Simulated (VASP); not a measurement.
# Bi (P-1) in VASP: single point with PBEsol

Aim: the single point of Bi with PBEsol.

All numbers are computed with VASP 6.6.1; they aren't measurements. Logs are shortened: lines on timing, memory, paths and dates and some standing lists are left out, and cuts for length are marked.

## Step 1: The cell of the first run

The typed cell holds 2 atoms: a = 3.238 Å, b = 3.222 Å, c = 6.444 Å, α = 90.00°, β = 90.72°, γ = 90.00°.

## Step 2: Single point, PBEsol (one atom moved)

Contents of INCAR:

```
SYSTEM = Bi
PREC = Accurate ; ENCUT = 520
EDIFF = 1E-6 ; ISMEAR = 0
SIGMA = 0.1 ; LREAL = .False.
LASPH = .True. ; NELM = 100
ALGO = Normal ; ISIF = 2
LWAVE = .False. ; LCHARG = .True.
GGA = PS ; LELF = .True.
LVHAR = .True. ; NBANDS = 22
```

Contents of KPOINTS:

```
Automatic mesh
0
Gamma
  14 14 8
  0 0 0
```

Contents of POSCAR:

```
Bi
1.0
    3.2383762460      0.0000000000      0.0000000000
    0.0000000000      3.2216433200      0.0000000000
   -0.0804548793      0.0000000000      6.4438887882
Bi
2
Direct
    0.4511424850      0.0084273761      0.2453289122
    0.5442472500      0.0000000000      0.7495778900
```

Potentials or basis: VASP PAW PBE potentials, release 64 (Bi_d).

Launch:

```console
> cat potpaw_PBE.64/Bi_d/POTCAR > POTCAR
> mpirun -np 1 vasp_std > vasp.out
```

OUTCAR:

```text
SYSTEM = Bi
   PREC = Accurate
   ENCUT = 520
   EDIFF = 1E-6
   ISMEAR = 0
   LREAL = .False.
   LASPH = .True.
   NELM = 100
   ISIF = 2
   GGA = PS

 ion  position               nearest neighbor table
   1  0.451  0.008  0.245-   2 3.21   2 3.26
   2  0.544  0.000  0.750-   1 3.21   1 3.26

  LATTYP: Found a simple monoclinic cell.
 ALAT       =     3.2383762460
 B/A-ratio  =     0.9948329271
 C/A-ratio  =     1.9900068852
 COS(beta)  =    -0.0124844813

  Lattice vectors:

 A1 = (   3.2383762460,   0.0000000000,   0.0000000000)
 A2 = (   0.0000000000,   3.2216433200,   0.0000000000)
 A3 = (  -0.0804548793,   0.0000000000,   6.4438887882)

Analysis of symmetry for initial positions (statically):
=====================================================================
 Subroutine PRICEL returns:
 Original cell was already a primitive cell.

 Routine SETGRP: Setting up the symmetry group for a
 simple monoclinic supercell.

 Subroutine GETGRP returns: Found  2 space group operations
 (whereof  1 operations were pure point group operations)
 out of a pool of  4 trial point group operations.

The static configuration has the point symmetry C_1 .
 The point group associated with its full space group is S_2 .

Analysis of symmetry for dynamics (positions and initial velocities):
=====================================================================
 Subroutine PRICEL returns:
 Original cell was already a primitive cell.

 Routine SETGRP: Setting up the symmetry group for a
 simple monoclinic supercell.

 Subroutine GETGRP returns: Found  2 space group operations
 (whereof  1 operations were pure point group operations)
 out of a pool of  4 trial point group operations.

The dynamic configuration has the point symmetry C_1 .
 The point group associated with its full space group is S_2 .

 Subroutine INISYM returns: Found  2 space group operations
 (whereof  1 operations are pure point group operations),
 and found     1 'primitive' translations

----------------------------------------------------------------------------------------

                                     Primitive cell

  volume of cell :      67.2284

  direct lattice vectors                    reciprocal lattice vectors
     3.238376246  0.000000000  0.000000000     0.308796731  0.000000000  0.003855467
     0.000000000  3.221643320  0.000000000     0.000000000  0.310400594  0.000000000
    -0.080454879  0.000000000  6.443888788     0.000000000  0.000000000  0.155185794

  length of vectors
     3.238376246  3.221643320  6.444391026     0.308820799  0.310400594  0.155185794

  position of ions in fractional coordinates (direct lattice)
     0.451142485  0.008427376  0.245328912
     0.544247250  0.000000000  0.749577890

  ion indices of the primitive-cell ions
   primitive index   ion index
                 1           1
                 2           2

----------------------------------------------------------------------------------------

 KPOINTS: Automatic mesh

Automatic generation of k-mesh.
 Grid dimensions read from file:
 generate k-points for:   14   14    8

 Generating k-lattice:

  Cartesian coordinates                     Fractional coordinates (reciprocal lattice)
     0.022056909  0.000000000  0.000275391     0.071428571  0.000000000  0.000000000
     0.000000000  0.022171471  0.000000000     0.000000000  0.071428571  0.000000000
     0.000000000  0.000000000  0.019398224     0.000000000  0.000000000  0.125000000

  Length of vectors
     0.022058629  0.022171471  0.019398224

  Shift w.r.t. Gamma in fractional coordinates (k-lattice)
     0.000000000  0.000000000  0.000000000

 Subroutine IBZKPT returns following result:
 ===========================================

 Found    788 irreducible k-points:

 Following reciprocal coordinates:
            Coordinates               Weight
  0.000000  0.000000  0.000000      1.000000
  0.071429  0.000000 -0.000000      2.000000
  0.142857  0.000000 -0.000000      2.000000
  0.214286  0.000000  0.000000      2.000000
  0.285714  0.000000  0.000000      2.000000
  0.357143  0.000000  0.000000      2.000000
[... 16 lines left out ...]
  0.000000  0.142857  0.000000      2.000000
  0.071429  0.142857 -0.000000      2.000000
 [... further k-points ...]
   k-points           NKPTS =    788   k-points in BZ     NKDIM =    788   number of bands    NBANDS=     22
   number of dos      NEDOS =    301   number of ions     NIONS =      2
   total plane-waves  NPLWV =  27648
   dimension x,y,z NGX =    24 NGY =   24 NGZ =   48
   dimension x,y,z NGXF=    48 NGYF=   48 NGZF=   96
   ions per type =               2
   NGX,Y,Z   is equivalent  to a cutoff of  12.32, 12.38, 12.38 a.u.
   NGXF,Y,Z  is equivalent  to a cutoff of  24.64, 24.77, 24.77 a.u.
 SYSTEM =  Bi
   PREC   = accura    normal or accurate (medium, high low for compatibility)
   ISTART =      0    job   : 0-new  1-cont  2-samecut
   ICHARG =      2    charge: 1-file 2-atom 10-const
   ISPIN  =      1    spin polarized calculation?
   LNONCOLLINEAR =      F non collinear calculations
   LSORBIT =      F    spin-orbit coupling
   LASPH  =      T    aspherical Exc in radial PAW
   ENCUT  =  520.0 eV  38.22 Ry    6.18 a.u.   6.02  5.99 11.98*2*pi/ulx,y,z
   NELM   =    100;   NELMIN=  2; NELMDL= -5     # of ELM steps
   EDIFF  = 0.1E-05   stopping-criterion for ELM
   LREAL  =      F    real-space projection
   EDIFFG = 0.1E-04   stopping-criterion for IOM
   NSW    =      0    number of steps for IOM
   IBRION =     -1    ionic relax: 0-MD 1-quasi-New 2-CG
   NFREE  =      0    steps in history (QN), initial steepest desc. (CG)
   ISIF   =      2    stress and relaxation
   ISYM   =      2    0-nonsym 1-usesym 2-fastsym
   POTIM  = 0.5000    time-step for ionic-motion
   TEBEG  =    0.0;   TEEND  =   0.0 temperature during run
   PSTRESS=    0.0 pullay stress
   NELECT =      30.0000    total number of electrons
   NUPDOWN=      -1.0000    fix difference up-down
   EMIN   =  10.00;   EMAX   =-10.00  energy-range for DOS
   EFERMI =   0.00;   METHOD = LEGACY
   ISMEAR =     0;   SIGMA  =   0.10  broadening in eV -4-tet -1-fermi 0-gaus
   EFERMI_NEDOS =   21; number of points for ismear=-14 and -15
   IALGO  =     38    algorithm
   IMIX   =      4    mixing-type and parameters
     AMIX     =   0.40;   BMIX     =  1.00
     AMIX_MAG =   1.60;   BMIX_MAG =  1.00
  volume/ion in A,a.u.               =      33.61       226.84
  Fermi-wavevector in a.u.,A,eV,Ry     =   1.251020  2.364085 21.293818  1.565051
  Thomas-Fermi vector in A             =   2.384987
   LORBIT       =      0    0 simple, 1 ext, 2 COOP (PROOUT), +10 PAW based schemes
   GGA     = PS    functional components
   LHFCALC =     F    Hartree Fock is set to
   AEXX    =    0.0000 exact exchange contribution
   IVDW    =     0    specifies the selected vdW correction
   LEPSILON=     F    determine dielectric tensor
   LRPA    =     F    only Hartree local field effects (RPA)
 non-spin polarized calculation
 Gauss-broadening in eV      SIGMA  =   0.10
  energy-cutoff  :      520.00
  volume of cell :       67.23
 maximum number of plane-waves:      1840
   NGX = 13   NGY = 11   NGZ = 23

 number of electron      29.9999998 magnetization

 Free energy of the ion-electron system (eV)
  ---------------------------------------------------
  ext. energy  EPLUGINS =         0.00000000
  ---------------------------------------------------
  free energy    TOTEN  =        -8.55768091 eV

  energy without entropy =       -8.55193176  energy(sigma->0) =       -8.55480633

 E-fermi :   6.6254     XC(G=0):  -9.9513

 val. band max:        6.6205051827   @ k =   0.2143   0.2143  -0.3750
 cond. band min:       6.6254296732   @ k =   0.3571   0.5000   0.0000
 fundamental gap:      0.0049244905
 Fermi energy:         6.6253672890

 k-point     1 :       0.0000    0.0000    0.0000
  band No.  band energies     occupation
      1     -16.2368      2.00000
      2     -16.2253      2.00000
      3     -16.2187      2.00000
      4     -15.9763      2.00000
      5     -15.9750      2.00000
      6     -15.9560      2.00000
[... 14 lines left out ...]
     21      14.7755      0.00000
     22      16.4558      0.00000

 k-point     2 :       0.0714    0.0000   -0.0000
  band No.  band energies     occupation
      1     -16.2353      2.00000
      2     -16.2124      2.00000
      3     -16.2085      2.00000
      4     -15.9803      2.00000
      5     -15.9758      2.00000
      6     -15.9513      2.00000
[... 14 lines left out ...]
     21      15.3563      0.00000
     22      15.6350      0.00000

 k-point     3 :       0.1429    0.0000   -0.0000
  band No.  band energies     occupation
      1     -16.2327      2.00000
      2     -16.1820      2.00000
      3     -16.1739      2.00000
      4     -15.9960      2.00000
      5     -15.9745      2.00000
      6     -15.9349      2.00000
[... 14 lines left out ...]
     21      14.8100      0.00000
     22      17.0706      0.00000

 k-point     4 :       0.2143    0.0000    0.0000
  band No.  band energies     occupation
      1     -16.2296      2.00000
      2     -16.1492      2.00000
      3     -16.1180      2.00000
      4     -16.0190      2.00000
      5     -15.9725      2.00000
      6     -15.9322      2.00000
[... 14 lines left out ...]
     21      15.0591      0.00000
     22      17.3556      0.00000

 k-point     5 :       0.2857    0.0000    0.0000
  band No.  band energies     occupation
      1     -16.2261      2.00000
      2     -16.1208      2.00000
      3     -16.0560      2.00000
      4     -16.0445      2.00000
      5     -15.9704      2.00000
      6     -15.9511      2.00000
[... 417 lines left out ...]
 k-point    22 :       0.5000    0.0714   -0.0000
  band No.  band energies     occupation
      1     -16.2092      2.00000
      2     -16.0881      2.00000
      3     -16.0711      2.00000
      4     -15.9844      2.00000
      5     -15.9783      2.00000
      6     -15.9730      2.00000
[... 14 lines left out ...]
     21      16.9335      0.00000
     22      16.9520      0.00000

 k-point    23 :       0.0000    0.1429    0.0000
  band No.  band energies     occupation
      1     -16.2228      2.00000
      2     -16.1811      2.00000
      3     -16.1796      2.00000
      4     -15.9990      2.00000
      5     -15.9722      2.00000
      6     -15.9343      2.00000
[... 14 lines left out ...]
     21      14.9687      0.00000
     22      16.8392      0.00000

 k-point    24 :       0.0714    0.1429   -0.0000
  band No.  band energies     occupation
      1     -16.2138      2.00000
      2     -16.1754      2.00000
      3     -16.1677      2.00000
      4     -15.9985      2.00000
      5     -15.9778      2.00000
      6     -15.9308      2.00000
[... 14 lines left out ...]
     21      15.4973      0.00000
     22      16.0656      0.00000

 [... further k-points ...]

------------------------ aborting loop because EDIFF is reached ----------------------------------------

  FORCE on cell =-STRESS in cart. coord.  units (eV):
  Direction    XX          YY          ZZ          XY          YZ          ZX
  --------------------------------------------------------------------------------------
  -------------------------------------------------------------------------------------
  Total       -0.2518805     -0.1144075     -0.2363386      0.0027781     -0.0000951      0.0175663
  in kB       -6.0027789     -2.7265421     -5.6323859      0.0662083     -0.0022661      0.4186368
  external PRESSURE =      -4.7872356 kB  Pullay stress =       0.0000000 kB

 VOLUME and BASIS-vectors are now :
 -----------------------------------------------------------------------------
  energy-cutoff  :      520.00
  volume of cell :       67.23
      direct lattice vectors                 reciprocal lattice vectors
     3.238376246  0.000000000  0.000000000     0.308796731  0.000000000  0.003855467
     0.000000000  3.221643320  0.000000000     0.000000000  0.310400594  0.000000000
    -0.080454879  0.000000000  6.443888788     0.000000000  0.000000000  0.155185794

 POSITION                                       TOTAL-FORCE (eV/Angst)
 -----------------------------------------------------------------------------------
      1.44123      0.02715      1.58087        -0.002734     -0.001386      0.042587
      1.70217      0.00000      4.83020         0.002734      0.001386     -0.042587
 -----------------------------------------------------------------------------------
    total drift:                                0.000002      0.000027     -0.000012

  FREE ENERGIE OF THE ION-ELECTRON SYSTEM (eV)
  ---------------------------------------------------
  free  energy   TOTEN  =        -8.5576809097 eV

  energy  without entropy=       -8.5519317566  energy(sigma->0) =       -8.55480633
```

Run time: 8 min. Hardware: 1 thread of Intel Xeon Platinum 8259CL at 2.50GHz (Skylake/Cascade Lake), shared host; peak memory 0.88 GiB.

Results:

* Free energy: -8.5577 eV
* Pressure: -0.5 GPa
* Largest force: 0.043 eV/Å
* Band gap on the k mesh: zero (bands 15 and 16 overlap by 6.33 eV)

Forces on the atoms (eV/Å):
```
Bi  -0.003 -0.001  0.043
Bi   0.003  0.001 -0.043
```

Stress tensor (GPa, compression positive):
```
-0.60  0.01  0.04
 0.01 -0.27  0.00
 0.04  0.00 -0.56
```

Caveat: the cell differs from its parent crystal (one atom moved); the PAW data sets were made with another functional, which shifts forces and pressure a little; spin-orbit coupling is left out, which moves the levels of the heavy elements.
